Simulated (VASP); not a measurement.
# Lu3SbAs4 (Pm-3m) in VASP: single point with r2SCAN+rVV10

Aim: the single point of Lu3SbAs4 with r2SCAN+rVV10.

All numbers are computed with VASP 6.6.1; they aren't measurements. Logs are shortened: lines on timing, memory, paths and dates and some standing lists are left out, and cuts for length are marked.

### Step 1. The cell of the first run

Symmetry: Pm-3m, No. 221, cubic system. The conventional cell has a = 5.708 Å, b = 5.708 Å, c = 5.708 Å, α = 90.00°, β = 90.00°, γ = 90.00°. Lu (site symmetry 4/mmm) has 6 As at 2.85 Å within 3.8 Å. Sb (site symmetry m-3m) has 6 As at 2.85 Å within 3.8 Å. Within 3.8 Å of As (site symmetry m-3m) lie 6 Lu at 2.85 Å. Within 3.8 Å of As (site symmetry 4/mmm) lie 4 Lu at 2.85 Å and 2 Sb at 2.85 Å.

### Step 2. Single point, r2SCAN+rVV10

File POSCAR:

```
Lu3SbAs4
1.0
    5.7081538544      0.0000000000      0.0000000000
    0.0000000000      5.7081538544      0.0000000000
    0.0000000000      0.0000000000      5.7081538544
Lu Sb As
3 1 4
Direct
    0.0000000000      0.5000000000      0.5000000000
    0.5000000000      0.0000000000      0.5000000000
    0.5000000000      0.5000000000      0.0000000000
    0.0000000000      0.0000000000      0.0000000000
    0.5000000000      0.5000000000      0.5000000000
    0.5000000000      0.0000000000      0.0000000000
    0.0000000000      0.0000000000      0.5000000000
    0.0000000000      0.5000000000      0.0000000000
```

File INCAR.step1:

```
SYSTEM = Lu3SbAs4
  ALGO = Normal
  EDIFF = 1E-5
  ENCUT = 660
  GGA = PE
  GGA_COMPAT = .False.
  ISMEAR = -1
  LASPH = .True.
  LCHARG = .False.
  LREAL = .False.
  LWAVE = .True.
  NBANDS = 60
  NELM = 120
  PREC = Accurate
  SIGMA = 0.03
```

File INCAR.step2:

```
SYSTEM = Lu3SbAs4
  ALGO = Normal
  BPARAM = 11.95
  CPARAM = 0.0093
  EDIFF = 1E-6
  ENCUT = 660
  GGA_COMPAT = .False.
  ISIF = 2
  ISMEAR = -1
  ISTART = 1
  IVDW_NL = 2
  LASPH = .True.
  LCHARG = .False.
  LMIXTAU = .True.
  LREAL = .False.
  LUSE_VDW = .True.
  LWAVE = .False.
  METAGGA = R2SCAN
  NBANDS = 60
  NELM = 120
  PREC = Accurate
  SIGMA = 0.03
```

File KPOINTS:

```
k-points
0
Gamma
  6 6 6
  0 0 0
```

Potentials or basis: VASP PAW PBE potentials, release 64 (Lu, Sb, As).

Started as:

```console
> cat potpaw_PBE.64/Lu/POTCAR potpaw_PBE.64/Sb/POTCAR potpaw_PBE.64/As/POTCAR > POTCAR
> cp INCAR.step1 INCAR
> mpirun -np 1 vasp_std > vasp.out
> cp INCAR.step2 INCAR
> mpirun -np 1 vasp_std > vasp.out
```

OUTCAR:

```text
SYSTEM = Lu3SbAs4
   BPARAM = 11.95
   EDIFF = 1E-6
   ENCUT = 660
   ISIF = 2
   ISMEAR = -1
   ISTART = 1
   IVDW_NL = 2
   LASPH = .True.
   LREAL = .False.
   METAGGA = R2SCAN
   NELM = 120
   PREC = Accurate

 ion  position               nearest neighbor table
   1  0.000  0.500  0.500-   5 2.85   7 2.85   8 2.85   8 2.85   7 2.85   5 2.85
   2  0.500  0.000  0.500-   5 2.85   6 2.85   7 2.85   6 2.85   5 2.85   7 2.85
   3  0.500  0.500  0.000-   5 2.85   6 2.85   8 2.85   5 2.85   6 2.85   8 2.85
   4  0.000  0.000  0.000-   6 2.85   7 2.85   8 2.85   7 2.85   8 2.85   6 2.85
   5  0.500  0.500  0.500-   1 2.85   2 2.85   3 2.85   3 2.85   2 2.85   1 2.85
   6  0.500  0.000  0.000-   2 2.85   3 2.85   4 2.85   2 2.85   3 2.85   4 2.85
   7  0.000  0.000  0.500-   1 2.85   2 2.85   4 2.85   4 2.85   1 2.85   2 2.85
   8  0.000  0.500  0.000-   1 2.85   3 2.85   4 2.85   1 2.85   4 2.85   3 2.85

  LATTYP: Found a simple cubic cell.
 ALAT       =     5.7081538544

  Lattice vectors:

 A1 = (   5.7081538544,   0.0000000000,   0.0000000000)
 A2 = (   0.0000000000,   5.7081538544,   0.0000000000)
 A3 = (   0.0000000000,   0.0000000000,   5.7081538544)

Analysis of symmetry for initial positions (statically):
=====================================================================
 Subroutine PRICEL returns:
 Original cell was already a primitive cell.

 Routine SETGRP: Setting up the symmetry group for a
 simple cubic supercell.

 Subroutine GETGRP returns: Found 48 space group operations
 (whereof 48 operations were pure point group operations)
 out of a pool of 48 trial point group operations.

The static configuration has the point symmetry O_h .

Analysis of symmetry for dynamics (positions and initial velocities):
=====================================================================
 Subroutine PRICEL returns:
 Original cell was already a primitive cell.

 Routine SETGRP: Setting up the symmetry group for a
 simple cubic supercell.

 Subroutine GETGRP returns: Found 48 space group operations
 (whereof 48 operations were pure point group operations)
 out of a pool of 48 trial point group operations.

The dynamic configuration has the point symmetry O_h .

 Subroutine INISYM returns: Found 48 space group operations
 (whereof 48 operations are pure point group operations),
 and found     1 'primitive' translations

----------------------------------------------------------------------------------------

                                     Primitive cell

  volume of cell :     185.9889

  direct lattice vectors                    reciprocal lattice vectors
     5.708153854  0.000000000  0.000000000     0.175187990  0.000000000  0.000000000
     0.000000000  5.708153854  0.000000000     0.000000000  0.175187990  0.000000000
     0.000000000  0.000000000  5.708153854     0.000000000  0.000000000  0.175187990

  length of vectors
     5.708153854  5.708153854  5.708153854     0.175187990  0.175187990  0.175187990

  position of ions in fractional coordinates (direct lattice)
     0.000000000  0.500000000  0.500000000
     0.500000000  0.000000000  0.500000000
     0.500000000  0.500000000  0.000000000
     0.000000000  0.000000000  0.000000000
     0.500000000  0.500000000  0.500000000
     0.500000000  0.000000000  0.000000000
     0.000000000  0.000000000  0.500000000
     0.000000000  0.500000000  0.000000000

  ion indices of the primitive-cell ions
   primitive index   ion index
                 1           1
                 2           2
                 3           3
                 4           4
                 5           5
                 6           6
                 7           7
                 8           8

----------------------------------------------------------------------------------------

 KPOINTS: k-points

Automatic generation of k-mesh.
 Grid dimensions read from file:
 generate k-points for:    6    6    6

 Generating k-lattice:

  Cartesian coordinates                     Fractional coordinates (reciprocal lattice)
     0.029197998  0.000000000  0.000000000     0.166666667  0.000000000  0.000000000
     0.000000000  0.029197998  0.000000000     0.000000000  0.166666667  0.000000000
     0.000000000  0.000000000  0.029197998     0.000000000  0.000000000  0.166666667

  Length of vectors
     0.029197998  0.029197998  0.029197998

  Shift w.r.t. Gamma in fractional coordinates (k-lattice)
     0.000000000  0.000000000  0.000000000

 Subroutine IBZKPT returns following result:
 ===========================================

 Found     20 irreducible k-points:

 Following reciprocal coordinates:
            Coordinates               Weight
  0.000000  0.000000  0.000000      1.000000
  0.166667  0.000000  0.000000      6.000000
  0.333333  0.000000  0.000000      6.000000
  0.500000  0.000000  0.000000      3.000000
  0.166667  0.166667  0.000000     12.000000
  0.333333  0.166667  0.000000     24.000000
[... 12 lines left out ...]
  0.500000  0.500000  0.333333      6.000000
  0.500000  0.500000  0.500000      1.000000
   k-points           NKPTS =     20   k-points in BZ     NKDIM =     20   number of bands    NBANDS=     60
   number of dos      NEDOS =    301   number of ions     NIONS =      8
   total plane-waves  NPLWV = 110592
   dimension x,y,z NGX =    48 NGY =   48 NGZ =   48
   dimension x,y,z NGXF=    96 NGYF=   96 NGZF=   96
   ions per type =               3   1   4
   NGX,Y,Z   is equivalent  to a cutoff of  13.98, 13.98, 13.98 a.u.
   NGXF,Y,Z  is equivalent  to a cutoff of  27.96, 27.96, 27.96 a.u.
 SYSTEM =  Lu3SbAs4
   PREC   = accura    normal or accurate (medium, high low for compatibility)
   ISTART =      1    job   : 0-new  1-cont  2-samecut
   ICHARG =      0    charge: 1-file 2-atom 10-const
   ISPIN  =      1    spin polarized calculation?
   LNONCOLLINEAR =      F non collinear calculations
   LSORBIT =      F    spin-orbit coupling
   LASPH  =      T    aspherical Exc in radial PAW
   ENCUT  =  660.0 eV  48.51 Ry    6.96 a.u.  11.96 11.96 11.96*2*pi/ulx,y,z
   NELM   =    120;   NELMIN=  2; NELMDL=  0     # of ELM steps
   EDIFF  = 0.1E-05   stopping-criterion for ELM
   LREAL  =      F    real-space projection
   EDIFFG = 0.1E-04   stopping-criterion for IOM
   NSW    =      0    number of steps for IOM
   IBRION =     -1    ionic relax: 0-MD 1-quasi-New 2-CG
   NFREE  =      0    steps in history (QN), initial steepest desc. (CG)
   ISIF   =      2    stress and relaxation
   ISYM   =      2    0-nonsym 1-usesym 2-fastsym
   POTIM  = 0.5000    time-step for ionic-motion
   TEBEG  =    0.0;   TEEND  =   0.0 temperature during run
   PSTRESS=    0.0 pullay stress
   NELECT =     100.0000    total number of electrons
   NUPDOWN=      -1.0000    fix difference up-down
   EMIN   =  10.00;   EMAX   =-10.00  energy-range for DOS
   EFERMI =   0.00;   METHOD = LEGACY
   ISMEAR =    -1;   SIGMA  =   0.03  broadening in eV -4-tet -1-fermi 0-gaus
   EFERMI_NEDOS =   21; number of points for ismear=-14 and -15
   IALGO  =     38    algorithm
   IMIX   =      4    mixing-type and parameters
     AMIX     =   0.40;   BMIX     =  1.00
     AMIX_MAG =   1.60;   BMIX_MAG =  1.00
  volume/ion in A,a.u.               =      23.25       156.89
  Fermi-wavevector in a.u.,A,eV,Ry     =   1.331208  2.515618 24.111075  1.772114
  Thomas-Fermi vector in A             =   2.460236
   LORBIT       =      0    0 simple, 1 ext, 2 COOP (PROOUT), +10 PAW based schemes
   METAGGA = R2SCAN    functional components
   LHFCALC =     F    Hartree Fock is set to
   AEXX    =    0.0000 exact exchange contribution
   IVDW_NL    =     2    kernel type
   BPARAM     =11.9500
   IVDW    =     0    specifies the selected vdW correction
   LEPSILON=     F    determine dielectric tensor
   LRPA    =     F    only Hartree local field effects (RPA)
 non-spin polarized calculation
  energy-cutoff  :      660.00
  volume of cell :      185.99
 maximum number of plane-waves:      7208
 NGX is ok and might be reduce to    48
   NGX = 23   NGY = 23   NGZ = 23

 number of electron      99.9999973 magnetization

 Free energy of the ion-electron system (eV)
  ---------------------------------------------------
  ext. energy  EPLUGINS =         0.00000000
  ---------------------------------------------------
  free energy    TOTEN  =      -205.38108324 eV

  energy without entropy =     -205.37724132  energy(sigma->0) =     -205.37916228

 E-fermi :   4.5990     XC(G=0): -11.2211

 val. band max:        4.5591185039   @ k =   0.5000   0.5000   0.5000
 cond. band min:       4.6152690274   @ k =   0.5000   0.5000   0.5000
 fundamental gap:      0.0561505235
 Fermi energy:         4.5990064318

 k-point     1 :       0.0000    0.0000    0.0000
  band No.  band energies     occupation
      1     -53.4334      2.00000
      2     -53.4299      2.00000
      3     -53.4299      2.00000
      4     -23.4971      2.00000
      5     -23.4971      2.00000
      6     -23.4971      2.00000
[... 52 lines left out ...]
     59       7.7550      0.00000
     60       7.7550      0.00000

 k-point     2 :       0.1667    0.0000    0.0000
  band No.  band energies     occupation
      1     -53.4332      2.00000
      2     -53.4301      2.00000
      3     -53.4299      2.00000
      4     -23.4943      2.00000
      5     -23.4943      2.00000
      6     -23.4929      2.00000
[... 52 lines left out ...]
     59       7.9563      0.00000
     60       8.2500      0.00000

 k-point     3 :       0.3333    0.0000    0.0000
  band No.  band energies     occupation
      1     -53.4327      2.00000
      2     -53.4307      2.00000
      3     -53.4299      2.00000
      4     -23.4876      2.00000
      5     -23.4876      2.00000
      6     -23.4814      2.00000
[... 1060 lines left out ...]
     59       8.8162      0.00000
     60       8.9427      0.00000

 k-point    20 :       0.5000    0.5000    0.5000
  band No.  band energies     occupation
      1     -53.4311      2.00000
      2     -53.4311      2.00000
      3     -53.4311      2.00000
      4     -23.5301      2.00000
      5     -23.5046      2.00000
      6     -23.5046      2.00000
[... 52 lines left out ...]
     59       8.9896      0.00000
     60       8.9896      0.00000

------------------------ aborting loop because EDIFF is reached ----------------------------------------

  FORCE on cell =-STRESS in cart. coord.  units (eV):
  Direction    XX          YY          ZZ          XY          YZ          ZX
  --------------------------------------------------------------------------------------
  -------------------------------------------------------------------------------------
  Total        0.6110297      0.6110297      0.6110297      0.0000000     -0.0000000      0.0000000
  in kB        5.2636368      5.2636368      5.2636368      0.0000000     -0.0000000      0.0000000
  external PRESSURE =       5.2636368 kB  Pullay stress =       0.0000000 kB

 VOLUME and BASIS-vectors are now :
 -----------------------------------------------------------------------------
  energy-cutoff  :      660.00
  volume of cell :      185.99
      direct lattice vectors                 reciprocal lattice vectors
     5.708153854  0.000000000  0.000000000     0.175187990  0.000000000  0.000000000
     0.000000000  5.708153854  0.000000000     0.000000000  0.175187990  0.000000000
     0.000000000  0.000000000  5.708153854     0.000000000  0.000000000  0.175187990

 POSITION                                       TOTAL-FORCE (eV/Angst)
 -----------------------------------------------------------------------------------
      0.00000      2.85408      2.85408         0.000000      0.000000      0.000000
      2.85408      0.00000      2.85408         0.000000      0.000000      0.000000
      2.85408      2.85408      0.00000         0.000000      0.000000      0.000000
      0.00000      0.00000      0.00000         0.000000      0.000000      0.000000
      2.85408      2.85408      2.85408         0.000000      0.000000      0.000000
      2.85408      0.00000      0.00000         0.000000      0.000000      0.000000
      0.00000      0.00000      2.85408         0.000000      0.000000      0.000000
      0.00000      2.85408      0.00000         0.000000      0.000000      0.000000
 -----------------------------------------------------------------------------------
    total drift:                                0.000000      0.000000     -0.000000

  FREE ENERGIE OF THE ION-ELECTRON SYSTEM (eV)
  ---------------------------------------------------
  free  energy   TOTEN  =      -205.3810832355 eV

  energy  without entropy=     -205.3772413224  energy(sigma->0) =     -205.37916228
```

It took 21 min on 1 thread of Intel Xeon Platinum 8488C (Sapphire Rapids), shared host; peak memory 0.94 GiB.

Results:

```
Free energy            : -205.3811 eV
Pressure               : 0.5 GPa
Band gap on the k mesh : zero (bands 50 and 51 overlap by 0.08 eV)
```

Caveat: semilocal functionals underestimate gaps, and a narrow one can read as zero; the PAW data sets were made with another functional, which shifts forces and pressure a little; spin-orbit coupling is left out, which moves the levels of the heavy elements.

The gap in the log of VASP goes by the Fermi energy; the results here count the filled bands.